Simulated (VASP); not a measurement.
**La: single point with r2SCAN**

The system is La.

```
CELL_PARAMETERS angstrom
-2.12383 2.12383 2.12383
2.12383 -2.12383 2.12383
2.12383 2.12383 -2.12383
ATOMIC_POSITIONS crystal
La 0.00000 0.00000 0.00000
```

This isn't the form of La at room conditions, which is double hcp.

```
Program                : VASP 6.6.1
Task                   : single point
Functional             : r2SCAN
Potentials or basis    : VASP PAW PBE potentials, release 64 (La)
Cutoff                 : 550 eV
k mesh                 : 9 × 9 × 9
Occupations            : fermi-dirac, width 0.05 eV
Spin                   : no spin polarisation
Dipole correction      : no
Further INCAR settings : ALGO = Normal; EDIFF = 1e-06; NBANDS = 12
```

```json
{
  "Pressure": "-0.2 GPa",
  "Band gap on the k mesh": "zero (an odd number of electrons rules out a gap without spin polarisation)"
}
```

Levels at points of the mesh, in eV from the Fermi level:
```csv
k point,band 2,band 3,band 4,band 5,band 6,band 7,band 8,band 9,band 10,band 11
"(0.00, 0.00, 0.00)",-16.74,-16.74,-16.74,-3.41,1.66,1.66,1.66,1.72,1.72,1.72
```

Wall time 81 s on 1 thread of Intel(R) Xeon(R) Platinum 8259CL CPU @ 2.50GHz (Skylake/Cascade Lake) (shared host), peak memory 0.18 GiB.

Caveat: the PAW data sets were made with another functional, which shifts forces and pressure a little; spin-orbit coupling is left out, which moves the levels of the heavy elements.
